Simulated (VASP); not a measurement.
# Tc3Ge (Fm-3m) in VASP: further runs

The runs below take Tc3Ge through single point, with LDA.

Everything below comes from runs of VASP 6.6.1. Logs are shortened: lines on timing, memory, paths and dates and some standing lists are left out, and cuts for length are marked.

### 1 The cell of the first run

The structure is cubic, space group Fm-3m (No. 225). The conventional cell has a = 6.114 Å, b = 6.114 Å, c = 6.114 Å, α = 90.00°, β = 90.00°, γ = 90.00°. Within 3.5 Å of Tc (site symmetry -43m) lie 10 Tc at 2.65 to 3.06 Å and 4 Ge at 2.65 Å. Within 3.5 Å of Tc (site symmetry m-3m) lie 8 Tc at 2.65 Å and 6 Ge at 3.06 Å. Within 3.5 Å of Ge (site symmetry m-3m) lie 14 Tc at 2.65 to 3.06 Å.

### 2 Single point, LDA

Contents of INCAR:

```
PREC     = Accurate       # precision mode
ENCUT    = 500            # plane-wave cutoff, eV
EDIFF    = 1E-6           # SCF threshold, eV
ISMEAR   = 1              # smearing method
SIGMA    = 0.05           # smearing width, eV
LREAL    = False          # projectors in reciprocal space
LASPH    = True           # aspherical terms in the spheres
NELM     = 120            # most SCF steps
ALGO     = Normal         # electronic algorithm
ISIF     = 2              # what is computed and relaxed
LWAVE    = False          # write WAVECAR
LCHARG   = False          # write CHGCAR
NBANDS   = 34             # bands
GGA_COMPAT= False
```

Contents of KPOINTS:

```
regular mesh
0
Gamma
  4 4 4
```

Contents of POSCAR:

```
Tc3Ge
1.0
    0.0000000000      3.0569500000      3.0569500000
    3.0569500000      0.0000000000      3.0569500000
    3.0569500000      3.0569500000      0.0000000000
Tc Ge
3 1
Direct
    0.2500000000      0.2500000000      0.2500000000
    0.7500000000      0.7500000000      0.7500000000
    0.5000000000      0.5000000000      0.5000000000
    0.0000000000      0.0000000000      0.0000000000
```

Potentials or basis: VASP PAW LDA potentials, release 64 (Tc_pv, Ge_d).

Started as:

```bash
> cat potpaw_LDA.64/Tc_pv/POTCAR potpaw_LDA.64/Ge_d/POTCAR > POTCAR
> mpirun -np 1 vasp_std > vasp.out
```

OUTCAR:

```text
PREC = Accurate
   ENCUT = 500
   EDIFF = 1E-6
   ISMEAR = 1
   LREAL = False
   LASPH = True
   NELM = 120
   ISIF = 2

 ion  position               nearest neighbor table
   1  0.250  0.250  0.250-   4 2.65   4 2.65   4 2.65   3 2.65   3 2.65   3 2.65   4 2.65   3 2.65
                             2 3.06   2 3.06   2 3.06   2 3.06   2 3.06   2 3.06
   2  0.750  0.750  0.750-   3 2.65   3 2.65   3 2.65   4 2.65   4 2.65   4 2.65   4 2.65   3 2.65
                             1 3.06   1 3.06   1 3.06   1 3.06   1 3.06   1 3.06
   3  0.500  0.500  0.500-   1 2.65   1 2.65   1 2.65   2 2.65   2 2.65   2 2.65   2 2.65   1 2.65
                             4 3.06   4 3.06   4 3.06   4 3.06   4 3.06   4 3.06
   4  0.000  0.000  0.000-   2 2.65   2 2.65   2 2.65   1 2.65   1 2.65   1 2.65   2 2.65   1 2.65
                             3 3.06   3 3.06   3 3.06   3 3.06   3 3.06   3 3.06

  LATTYP: Found a face centered cubic cell.
 ALAT       =     6.1139000000

  Lattice vectors:

 A1 = (   0.0000000000,   3.0569500000,   3.0569500000)
 A2 = (   3.0569500000,   0.0000000000,   3.0569500000)
 A3 = (   3.0569500000,   3.0569500000,   0.0000000000)

Analysis of symmetry for initial positions (statically):
=====================================================================
 Subroutine PRICEL returns:
 Original cell was already a primitive cell.

 Routine SETGRP: Setting up the symmetry group for a
 face centered cubic supercell.

 Subroutine GETGRP returns: Found 48 space group operations
 (whereof 48 operations were pure point group operations)
 out of a pool of 48 trial point group operations.

The static configuration has the point symmetry O_h .

Analysis of symmetry for dynamics (positions and initial velocities):
=====================================================================
 Subroutine PRICEL returns:
 Original cell was already a primitive cell.

 Routine SETGRP: Setting up the symmetry group for a
 face centered cubic supercell.

 Subroutine GETGRP returns: Found 48 space group operations
 (whereof 48 operations were pure point group operations)
 out of a pool of 48 trial point group operations.

The dynamic configuration has the point symmetry O_h .

 Subroutine INISYM returns: Found 48 space group operations
 (whereof 48 operations are pure point group operations),
 and found     1 'primitive' translations

----------------------------------------------------------------------------------------

                                     Primitive cell

  volume of cell :      57.1340

  direct lattice vectors                    reciprocal lattice vectors
     0.000000000  3.056950000  3.056950000    -0.163561720  0.163561720  0.163561720
     3.056950000  0.000000000  3.056950000     0.163561720 -0.163561720  0.163561720
     3.056950000  3.056950000  0.000000000     0.163561720  0.163561720 -0.163561720

  length of vectors
     4.323180149  4.323180149  4.323180149     0.283297209  0.283297209  0.283297209

  position of ions in fractional coordinates (direct lattice)
     0.250000000  0.250000000  0.250000000
     0.750000000  0.750000000  0.750000000
     0.500000000  0.500000000  0.500000000
     0.000000000  0.000000000  0.000000000

  ion indices of the primitive-cell ions
   primitive index   ion index
                 1           1
                 2           2
                 3           3
                 4           4

----------------------------------------------------------------------------------------

 KPOINTS: regular mesh

Automatic generation of k-mesh.
 Grid dimensions read from file:
 generate k-points for:    4    4    4

 Generating k-lattice:

  Cartesian coordinates                     Fractional coordinates (reciprocal lattice)
    -0.040890430  0.040890430  0.040890430     0.250000000  0.000000000  0.000000000
     0.040890430 -0.040890430  0.040890430     0.000000000  0.250000000  0.000000000
     0.040890430  0.040890430 -0.040890430     0.000000000  0.000000000  0.250000000

  Length of vectors
     0.070824302  0.070824302  0.070824302

  Shift w.r.t. Gamma in fractional coordinates (k-lattice)
     0.000000000  0.000000000  0.000000000

 Subroutine IBZKPT returns following result:
 ===========================================

 Found      8 irreducible k-points:

 Following reciprocal coordinates:
            Coordinates               Weight
  0.000000  0.000000  0.000000      1.000000
  0.250000  0.000000  0.000000      8.000000
  0.500000  0.000000  0.000000      4.000000
  0.250000  0.250000  0.000000      6.000000
  0.500000  0.250000  0.000000     24.000000
 -0.250000  0.250000  0.000000     12.000000
  0.500000  0.500000  0.000000      3.000000
 -0.250000  0.500000  0.250000      6.000000
   k-points           NKPTS =      8   k-points in BZ     NKDIM =      8   number of bands    NBANDS=     34
   number of dos      NEDOS =    301   number of ions     NIONS =      4
   total plane-waves  NPLWV =  32768
   dimension x,y,z NGX =    32 NGY =   32 NGZ =   32
   dimension x,y,z NGXF=    64 NGYF=   64 NGZF=   64
   ions per type =               3   1
   NGX,Y,Z   is equivalent  to a cutoff of  12.31, 12.31, 12.31 a.u.
   NGXF,Y,Z  is equivalent  to a cutoff of  24.61, 24.61, 24.61 a.u.
 SYSTEM =  unknown system
   PREC   = accura    normal or accurate (medium, high low for compatibility)
   ISTART =      0    job   : 0-new  1-cont  2-samecut
   ICHARG =      2    charge: 1-file 2-atom 10-const
   ISPIN  =      1    spin polarized calculation?
   LNONCOLLINEAR =      F non collinear calculations
   LSORBIT =      F    spin-orbit coupling
   LASPH  =      T    aspherical Exc in radial PAW
   ENCUT  =  500.0 eV  36.75 Ry    6.06 a.u.   7.88  7.88  7.88*2*pi/ulx,y,z
   NELM   =    120;   NELMIN=  2; NELMDL= -5     # of ELM steps
   EDIFF  = 0.1E-05   stopping-criterion for ELM
   LREAL  =      F    real-space projection
   EDIFFG = 0.1E-04   stopping-criterion for IOM
   NSW    =      0    number of steps for IOM
   IBRION =     -1    ionic relax: 0-MD 1-quasi-New 2-CG
   NFREE  =      0    steps in history (QN), initial steepest desc. (CG)
   ISIF   =      2    stress and relaxation
   ISYM   =      2    0-nonsym 1-usesym 2-fastsym
   POTIM  = 0.5000    time-step for ionic-motion
   TEBEG  =    0.0;   TEEND  =   0.0 temperature during run
   PSTRESS=    0.0 pullay stress
   NELECT =      53.0000    total number of electrons
   NUPDOWN=      -1.0000    fix difference up-down
   EMIN   =  10.00;   EMAX   =-10.00  energy-range for DOS
   EFERMI =   0.00;   METHOD = LEGACY
   ISMEAR =     1;   SIGMA  =   0.05  broadening in eV -4-tet -1-fermi 0-gaus
   EFERMI_NEDOS =   21; number of points for ismear=-14 and -15
   IALGO  =     38    algorithm
   IMIX   =      4    mixing-type and parameters
     AMIX     =   0.40;   BMIX     =  1.00
     AMIX_MAG =   1.60;   BMIX_MAG =  1.00
  volume/ion in A,a.u.               =      14.28        96.39
  Fermi-wavevector in a.u.,A,eV,Ry     =   1.596621  3.017176 34.683945  2.549198
  Thomas-Fermi vector in A             =   2.694355
   LORBIT       =      0    0 simple, 1 ext, 2 COOP (PROOUT), +10 PAW based schemes
   GGA     = CA    functional components
   LHFCALC =     F    Hartree Fock is set to
   AEXX    =    0.0000 exact exchange contribution
   IVDW    =     0    specifies the selected vdW correction
   LEPSILON=     F    determine dielectric tensor
   LRPA    =     F    only Hartree local field effects (RPA)
 non-spin polarized calculation
 Methfessel and Paxton  Order N= 1 SIGMA  =   0.05
  energy-cutoff  :      500.00
  volume of cell :       57.13
 maximum number of plane-waves:      1475
   NGX = 15   NGY = 15   NGZ = 15

 number of electron      52.9999983 magnetization

 Free energy of the ion-electron system (eV)
  ---------------------------------------------------
  ext. energy  EPLUGINS =         0.00000000
  ---------------------------------------------------
  free energy    TOTEN  =       -39.88432221 eV

  energy without entropy =      -39.88262529  energy(sigma->0) =      -39.88375657

 E-fermi :  12.0110     XC(G=0): -13.7981

 val. band max:       12.0058048025   @ k =   0.2500   0.2500   0.0000
 cond. band min:      12.0164024797   @ k =  -0.2500   0.5000   0.2500
 fundamental gap:      0.0105976772
 Fermi energy:        12.0109981307

 k-point     1 :       0.0000    0.0000    0.0000
  band No.  band energies     occupation
      1     -27.2860      2.00000
      2     -27.2860      2.00000
      3     -27.2860      2.00000
      4     -26.5831      2.00000
      5     -26.5831      2.00000
      6     -26.5831      2.00000
[... 26 lines left out ...]
     33      16.6709      0.00000
     34      16.6709      0.00000

 k-point     2 :       0.2500    0.0000    0.0000
  band No.  band energies     occupation
      1     -27.3187      2.00000
      2     -27.3187      2.00000
      3     -27.3001      2.00000
      4     -26.5354      2.00000
      5     -26.5354      2.00000
      6     -26.4731      2.00000
[... 26 lines left out ...]
     33      17.3361      0.00000
     34      17.3361      0.00000

 k-point     3 :       0.5000    0.0000    0.0000
  band No.  band energies     occupation
      1     -27.3483      2.00000
      2     -27.3483      2.00000
      3     -27.2918      2.00000
      4     -26.4873      2.00000
      5     -26.4873      2.00000
      6     -26.4870      2.00000
[... 26 lines left out ...]
     33      17.8734      0.00000
     34      17.8734      0.00000

 k-point     4 :       0.2500    0.2500    0.0000
  band No.  band energies     occupation
      1     -27.3616      2.00000
      2     -27.3616      2.00000
      3     -27.2435      2.00000
      4     -26.4960      2.00000
      5     -26.4960      2.00000
      6     -26.4628      2.00000
[... 26 lines left out ...]
     33      16.6470      0.00000
     34      16.6470      0.00000

 k-point     5 :       0.5000    0.2500    0.0000
  band No.  band energies     occupation
      1     -27.3897      2.00000
      2     -27.3749      2.00000
      3     -27.2568      2.00000
      4     -26.5658      2.00000
      5     -26.4348      2.00000
      6     -26.4173      2.00000
[... 26 lines left out ...]
     33      15.5200      0.00000
     34      17.6627      0.00000

 k-point     6 :      -0.2500    0.2500    0.0000
  band No.  band energies     occupation
      1     -27.3501      2.00000
      2     -27.3284      2.00000
      3     -27.3254      2.00000
      4     -26.5108      2.00000
      5     -26.4749      2.00000
      6     -26.4380      2.00000
[... 26 lines left out ...]
     33      15.6422      0.00000
     34      16.8246      0.00000

 k-point     7 :       0.5000    0.5000    0.0000
  band No.  band energies     occupation
      1     -27.4277      2.00000
      2     -27.4277      2.00000
      3     -27.1760      2.00000
      4     -26.6374      2.00000
      5     -26.3653      2.00000
      6     -26.3653      2.00000
[... 26 lines left out ...]
     33      14.2405      0.00000
     34      17.8983      0.00000

 k-point     8 :      -0.2500    0.5000    0.2500
  band No.  band energies     occupation
      1     -27.4325      2.00000
      2     -27.3048      2.00000
      3     -27.3048      2.00000
      4     -26.6182      2.00000
      5     -26.3530      2.00000
      6     -26.3526      2.00000
[... 26 lines left out ...]
     33      14.5724      0.00000
     34      18.8364      0.00000

------------------------ aborting loop because EDIFF is reached ----------------------------------------

  FORCE on cell =-STRESS in cart. coord.  units (eV):
  Direction    XX          YY          ZZ          XY          YZ          ZX
  --------------------------------------------------------------------------------------
  -------------------------------------------------------------------------------------
  Total       -3.7020857     -3.7020857     -3.7020857     -0.0000000     -0.0000000     -0.0000000
  in kB     -103.8154648   -103.8154648   -103.8154648     -0.0000000     -0.0000000     -0.0000000
  external PRESSURE =    -103.8154648 kB  Pullay stress =       0.0000000 kB

 VOLUME and BASIS-vectors are now :
 -----------------------------------------------------------------------------
  energy-cutoff  :      500.00
  volume of cell :       57.13
      direct lattice vectors                 reciprocal lattice vectors
     0.000000000  3.056950000  3.056950000    -0.163561720  0.163561720  0.163561720
     3.056950000  0.000000000  3.056950000     0.163561720 -0.163561720  0.163561720
     3.056950000  3.056950000  0.000000000     0.163561720  0.163561720 -0.163561720

 POSITION                                       TOTAL-FORCE (eV/Angst)
 -----------------------------------------------------------------------------------
      1.52848      1.52848      1.52848        -0.000000     -0.000000     -0.000000
      4.58542      4.58542      4.58542         0.000000      0.000000      0.000000
      3.05695      3.05695      3.05695        -0.000000      0.000000      0.000000
      0.00000      0.00000      0.00000        -0.000000      0.000000      0.000000
 -----------------------------------------------------------------------------------
    total drift:                                0.000000     -0.000000      0.000000

  FREE ENERGIE OF THE ION-ELECTRON SYSTEM (eV)
  ---------------------------------------------------
  free  energy   TOTEN  =       -39.8843222146 eV

  energy  without entropy=      -39.8826252900  energy(sigma->0) =      -39.88375657
```

Wall time 24 s (1 thread of Intel Xeon 8259CL, shared host); peak memory 0.15 GiB.

What came out:

```yaml
Free_energy: -39.8843 eV
Pressure: -10.4 GPa
Band_gap_on_the_k_mesh: zero (an odd number of electrons rules out a gap without spin polarisation)
```

Caveat: the k points lie up to 0.45 Å⁻¹ apart, too coarse for converged energies and pressures of a metal.

### 3 Single point, LDA

Contents of INCAR:

```
PREC = Accurate
ENCUT = 500
EDIFF = 1E-6
ISMEAR = 1
SIGMA = 0.05
LREAL = F
LASPH = T
NELM = 120
ALGO = Normal
ISIF = 2
LWAVE = F
LCHARG = F
NBANDS = 34
GGA_COMPAT = F
```

Contents of KPOINTS:

```
regular mesh
0
Gamma
  5 5 5
```

POSCAR is that of step 2.

Potentials or basis: VASP PAW LDA potentials, release 64 (Tc_pv, Ge_d).

Started as:

```bash
> cat potpaw_LDA.64/Tc_pv/POTCAR potpaw_LDA.64/Ge_d/POTCAR > POTCAR
> mpirun -np 1 vasp_std > vasp.out
```

Run time: 30 s. Hardware: 1 thread of Intel Xeon 8259CL, shared host; peak memory 0.16 GiB.

It converged, with:

```yaml
Free_energy: -40.1088 eV
Pressure: -10.0 GPa
Band_gap_on_the_k_mesh: zero (an odd number of electrons rules out a gap without spin polarisation)
```

Levels at points of the mesh, in eV from the Fermi level:
| k point | band 24 | band 25 | band 26 | band 27 | band 28 | band 29 |
| --- | --- | --- | --- | --- | --- | --- |
| (0.00, 0.00, 0.00) | 0.84 | 0.84 | 0.84 | 0.93 | 0.98 | 0.98 |

Caveat: the cell stands under tension.

[end of part 1 of 2]

The gap in the log of VASP goes by the Fermi energy; the results here count the filled bands.